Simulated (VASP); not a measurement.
# KRe3 (Fm-3m) in VASP: a series of runs

Runs on KRe3. Level: PBE+D3(BJ). Tasks: relaxation of cell and atoms, single point.

Everything below comes from runs of VASP 6.6.1. Logs are shortened: lines on timing, memory, paths and dates and some standing lists are left out, and cuts for length are marked.

### Step 1. The cell of the first run

The structure is cubic, space group Fm-3m (No. 225). Conventional cell: a = 6.351 Å, b = 6.351 Å, c = 6.351 Å, α = 90.00°, β = 90.00°, γ = 90.00°. Within 3.6 Å of K (site symmetry m-3m) lie 14 Re at 2.75 to 3.18 Å. Within 3.6 Å of Re (site symmetry m-3m) lie 8 Re at 2.75 Å and 6 K at 3.18 Å. Within 3.6 Å of Re (site symmetry -43m) lie 4 K at 2.75 Å and 10 Re at 2.75 to 3.18 Å.

### Step 2. Relaxation of cell and atoms, PBE+D3(BJ)

File INCAR:

```
PREC = Accurate ; ENCUT = 600
EDIFF = 1E-7 ; ISMEAR = 0
SIGMA = 0.1 ; LREAL = F
LASPH = T ; NELM = 120
ALGO = Normal ; ISIF = 3
LWAVE = F ; LCHARG = F
GGA = PE ; IVDW = 12
IBRION = 2 ; NSW = 80
EDIFFG = -0.01 ; GGA_COMPAT = F
NELMIN = 4
```

File KPOINTS:

```
Automatic mesh
0
Gamma
  6 6 6
```

File POSCAR:

```
KRe3
1.0
    0.0000000000      3.1753043391      3.1753043391
    3.1753043391      0.0000000000      3.1753043391
    3.1753043391      3.1753043391      0.0000000000
K Re
1 3
Direct
    0.0000000000      0.0000000000      0.0000000000
    0.5000000000      0.5000000000      0.5000000000
    0.2500000000      0.2500000000      0.2500000000
    0.7500000000      0.7500000000      0.7500000000
```

Potentials or basis: VASP PAW PBE potentials, release 64 (K_sv, Re).

The run is started by

```console
cat potpaw_PBE.64/K_sv/POTCAR potpaw_PBE.64/Re/POTCAR > POTCAR
mpirun -np 1 vasp_std > vasp.out
```

OUTCAR:

```text
PREC = Accurate
   ENCUT = 600
   EDIFF = 1E-7
   ISMEAR = 0
   LREAL = F
   LASPH = T
   NELM = 120
   ISIF = 3
   GGA = PE
   IVDW = 12
   IBRION = 2
   NSW = 80
   EDIFFG = -0.01
   NELMIN = 4
 IVDW          = 12

 ion  position               nearest neighbor table
   1  0.000  0.000  0.000-   4 2.75   4 2.75   4 2.75   3 2.75   4 2.75   3 2.75   3 2.75   3 2.75
                             2 3.18   2 3.18   2 3.18   2 3.18   2 3.18   2 3.18
   2  0.500  0.500  0.500-   3 2.75   3 2.75   3 2.75   3 2.75   4 2.75   4 2.75   4 2.75   4 2.75
                             1 3.18   1 3.18   1 3.18   1 3.18   1 3.18   1 3.18
   3  0.250  0.250  0.250-   1 2.75   1 2.75   1 2.75   1 2.75   2 2.75   2 2.75   2 2.75   2 2.75
                             4 3.18   4 3.18   4 3.18   4 3.18   4 3.18   4 3.18
   4  0.750  0.750  0.750-   2 2.75   2 2.75   2 2.75   1 2.75   2 2.75   1 2.75   1 2.75   1 2.75
                             3 3.18   3 3.18   3 3.18   3 3.18   3 3.18   3 3.18

  LATTYP: Found a face centered cubic cell.
 ALAT       =     6.3506086782

  Lattice vectors:

 A1 = (   0.0000000000,   3.1753043391,   3.1753043391)
 A2 = (   3.1753043391,   0.0000000000,   3.1753043391)
 A3 = (   3.1753043391,   3.1753043391,   0.0000000000)

Analysis of symmetry for initial positions (statically):
=====================================================================
 Subroutine PRICEL returns:
 Original cell was already a primitive cell.

 Routine SETGRP: Setting up the symmetry group for a
 face centered cubic supercell.

 Subroutine GETGRP returns: Found 48 space group operations
 (whereof 48 operations were pure point group operations)
 out of a pool of 48 trial point group operations.

The static configuration has the point symmetry O_h .

Analysis of symmetry for dynamics (positions and initial velocities):
=====================================================================
 Subroutine PRICEL returns:
 Original cell was already a primitive cell.

 Routine SETGRP: Setting up the symmetry group for a
 face centered cubic supercell.

 Subroutine GETGRP returns: Found 48 space group operations
 (whereof 48 operations were pure point group operations)
 out of a pool of 48 trial point group operations.

The dynamic configuration has the point symmetry O_h .

 Subroutine INISYM returns: Found 48 space group operations
 (whereof 48 operations are pure point group operations),
 and found     1 'primitive' translations

----------------------------------------------------------------------------------------

                                     Primitive cell

  volume of cell :      64.0304

  direct lattice vectors                    reciprocal lattice vectors
     0.000000000  3.175304339  3.175304339    -0.157465221  0.157465221  0.157465221
     3.175304339  0.000000000  3.175304339     0.157465221 -0.157465221  0.157465221
     3.175304339  3.175304339  0.000000000     0.157465221  0.157465221 -0.157465221

  length of vectors
     4.490558461  4.490558461  4.490558461     0.272737763  0.272737763  0.272737763

  position of ions in fractional coordinates (direct lattice)
     0.000000000  0.000000000  0.000000000
     0.500000000  0.500000000  0.500000000
     0.250000000  0.250000000  0.250000000
     0.750000000  0.750000000  0.750000000

  ion indices of the primitive-cell ions
   primitive index   ion index
                 1           1
                 2           2
                 3           3
                 4           4

----------------------------------------------------------------------------------------

 KPOINTS: Automatic mesh

Automatic generation of k-mesh.
 Grid dimensions read from file:
 generate k-points for:    6    6    6

 Generating k-lattice:

  Cartesian coordinates                     Fractional coordinates (reciprocal lattice)
    -0.026244204  0.026244204  0.026244204     0.166666667  0.000000000  0.000000000
     0.026244204 -0.026244204  0.026244204     0.000000000  0.166666667  0.000000000
     0.026244204  0.026244204 -0.026244204     0.000000000  0.000000000  0.166666667

  Length of vectors
     0.045456294  0.045456294  0.045456294

  Shift w.r.t. Gamma in fractional coordinates (k-lattice)
     0.000000000  0.000000000  0.000000000

 Subroutine IBZKPT returns following result:
 ===========================================

 Found     16 irreducible k-points:

 Following reciprocal coordinates:
            Coordinates               Weight
  0.000000  0.000000  0.000000      1.000000
  0.166667  0.000000  0.000000      8.000000
  0.333333  0.000000  0.000000      8.000000
  0.500000  0.000000  0.000000      4.000000
  0.166667  0.166667  0.000000      6.000000
  0.333333  0.166667  0.000000     24.000000
[... 8 lines left out ...]
 -0.333333  0.333333  0.166667     24.000000
 -0.333333  0.500000  0.166667     12.000000
   k-points           NKPTS =     16   k-points in BZ     NKDIM =     16   number of bands    NBANDS=     19
   number of dos      NEDOS =    301   number of ions     NIONS =      4
   total plane-waves  NPLWV =  46656
   dimension x,y,z NGX =    36 NGY =   36 NGZ =   36
   dimension x,y,z NGXF=    72 NGYF=   72 NGZF=   72
   ions per type =               1   3
   NGX,Y,Z   is equivalent  to a cutoff of  13.33, 13.33, 13.33 a.u.
   NGXF,Y,Z  is equivalent  to a cutoff of  26.66, 26.66, 26.66 a.u.
 SYSTEM =  unknown system
   PREC   = accura    normal or accurate (medium, high low for compatibility)
   ISTART =      0    job   : 0-new  1-cont  2-samecut
   ICHARG =      2    charge: 1-file 2-atom 10-const
   ISPIN  =      1    spin polarized calculation?
   LNONCOLLINEAR =      F non collinear calculations
   LSORBIT =      F    spin-orbit coupling
   LASPH  =      T    aspherical Exc in radial PAW
   ENCUT  =  600.0 eV  44.10 Ry    6.64 a.u.   8.97  8.97  8.97*2*pi/ulx,y,z
   NELM   =    120;   NELMIN=  4; NELMDL= -5     # of ELM steps
   EDIFF  = 0.1E-06   stopping-criterion for ELM
   LREAL  =      F    real-space projection
   EDIFFG = -.1E-01   stopping-criterion for IOM
   NSW    =     80    number of steps for IOM
   IBRION =      2    ionic relax: 0-MD 1-quasi-New 2-CG
   NFREE  =      1    steps in history (QN), initial steepest desc. (CG)
   ISIF   =      3    stress and relaxation
   ISYM   =      2    0-nonsym 1-usesym 2-fastsym
   POTIM  = 0.5000    time-step for ionic-motion
   TEBEG  =    0.0;   TEEND  =   0.0 temperature during run
   PSTRESS=    0.0 pullay stress
   NELECT =      30.0000    total number of electrons
   NUPDOWN=      -1.0000    fix difference up-down
   EMIN   =  10.00;   EMAX   =-10.00  energy-range for DOS
   EFERMI =   0.00;   METHOD = LEGACY
   ISMEAR =     0;   SIGMA  =   0.10  broadening in eV -4-tet -1-fermi 0-gaus
   EFERMI_NEDOS =   21; number of points for ismear=-14 and -15
   IALGO  =     38    algorithm
   IMIX   =      4    mixing-type and parameters
     AMIX     =   0.40;   BMIX     =  1.00
     AMIX_MAG =   1.60;   BMIX_MAG =  1.00
  volume/ion in A,a.u.               =      16.01       108.02
  Fermi-wavevector in a.u.,A,eV,Ry     =   1.271510  2.402806 21.997063  1.616739
  Thomas-Fermi vector in A             =   2.404439
   LORBIT       =      0    0 simple, 1 ext, 2 COOP (PROOUT), +10 PAW based schemes
   GGA     = PE    functional components
   LHFCALC =     F    Hartree Fock is set to
   AEXX    =    0.0000 exact exchange contribution
   IVDW    =    12    specifies the selected vdW correction
   LEPSILON=     F    determine dielectric tensor
   LRPA    =     F    only Hartree local field effects (RPA)
 conjugate gradient relaxation of ions
 non-spin polarized calculation
 Gauss-broadening in eV      SIGMA  =   0.10
  energy-cutoff  :      600.00
  volume of cell :       64.03
 maximum number of plane-waves:      2158
   NGX = 17   NGY = 17   NGZ = 17

--------------------------------------- Ionic step        1  -------------------------------------------

 number of electron      30.0000001 magnetization

 Free energy of the ion-electron system (eV)
  ---------------------------------------------------
  ext. energy  EPLUGINS =         0.00000000
  ---------------------------------------------------
  free energy    TOTEN  =       -31.93152967 eV

  energy without entropy =      -31.91772989  energy(sigma->0) =      -31.92462978

------------------------ aborting loop because EDIFF is reached ----------------------------------------

 Edisp (eV)   -2.28096

 E8    (eV) :    -1.1632

  FORCE on cell =-STRESS in cart. coord.  units (eV):
  Direction    XX          YY          ZZ          XY          YZ          ZX
  --------------------------------------------------------------------------------------
  -------------------------------------------------------------------------------------
  Total       0.18350     0.18350     0.18350     0.00000     0.00000    -0.00000
  in kB       4.59152     4.59152     4.59152     0.00000     0.00000    -0.00000
  external pressure =        4.59 kB  Pullay stress =        0.00 kB
[... 65 lines left out ...]
  energy  without entropy=      -34.1979570875  energy(sigma->0) =      -34.20487658

--------------------------------------- Ionic step        3  -------------------------------------------

 number of electron      30.0000001 magnetization

 Free energy of the ion-electron system (eV)
  ---------------------------------------------------
  ext. energy  EPLUGINS =         0.00000000
  ---------------------------------------------------
  free energy    TOTEN  =       -31.93660225 eV

  energy without entropy =      -31.92279097  energy(sigma->0) =      -31.92969661

 E-fermi :   6.1721     XC(G=0): -12.7369

 val. band max:        6.1405466275   @ k =   0.3333   0.1667   0.0000
 cond. band min:       6.1763572488   @ k =   0.3333   0.0000   0.0000
 fundamental gap:      0.0358106214
 Fermi energy:         6.1721052937

 k-point     1 :       0.0000    0.0000    0.0000
  band No.  band energies     occupation
      1     -23.2949      2.00000
      2      -7.3182      2.00000
      3      -7.3182      2.00000
      4      -7.3182      2.00000
      5      -1.3672      2.00000
      6       1.4414      2.00000
[... 11 lines left out ...]
     18       7.8196      0.00000
     19       8.3731      0.00000
[... 363 lines left out ...]
  FREE ENERGIE OF THE ION-ELECTRON SYSTEM (eV)
  ---------------------------------------------------
  free  energy   TOTEN  =       -34.2126796673 eV

  energy  without entropy=      -34.1988683876  energy(sigma->0) =      -34.20577403

 reached required accuracy - stopping structural energy minimisation
```

Wall time 2.1 min (1 thread of Intel Xeon (Emerald Rapids), shared host); peak memory 0.22 GiB.

What came out:

```yaml
Free_energy: -34.2127 eV
Relaxed_volume: 16.04 Å³/atom
Relaxed_cell: a = 4.494 Å, b = 4.494 Å, c = 4.494 Å, α = 60.00°, β = 60.00°, γ = 60.00°
Space_group_after_relaxing_to_0.1_Å: Fm-3m (No. 225)
Energy_gained_by_relaxing: 0.0 meV/atom
Ionic_steps: 3
Pressure_after_relaxing: 0.0 GPa
Band_gap_on_the_k_mesh: zero (bands 15 and 16 overlap by 1.98 eV)
Dispersion_energy_per_atom: -0.569 eV
```

The path:
```
step  energy change (eV)  largest force (eV/Å)  pressure (GPa)  volume (Å³)
   1              0.0000                0.0000            0.46        64.03
   2              0.0007                0.0000           -0.95        64.46
   3             -0.0002                0.0000            0.02        64.16
```

Final structure:
```
CELL_PARAMETERS angstrom
0.00000 3.17749 3.17749
3.17749 0.00000 3.17749
3.17749 3.17749 0.00000
ATOMIC_POSITIONS crystal
K 0.00000 0.00000 0.00000
Re 0.50000 0.50000 0.50000
Re 0.25000 0.25000 0.25000
Re 0.75000 0.75000 0.75000
```

Levels at points of the mesh, in eV from the Fermi level:
```
           k point  band 12  band 13  band 14  band 15  band 16  band 17
(0.00, 0.00, 0.00)    -1.80    -1.80     0.64     0.64     0.64     1.65
(0.50, 0.00, 0.00)    -2.22    -2.22    -1.27    -1.27    -1.09     1.46
(0.50, 0.50, 0.00)    -1.28    -0.70    -0.70     0.75     1.14     1.80
```

Caveat: spin-orbit coupling is left out, which moves the levels of the heavy elements.

(Continued in part 2 of 2.)

The gap in the log of VASP goes by the Fermi energy; the results here count the filled bands.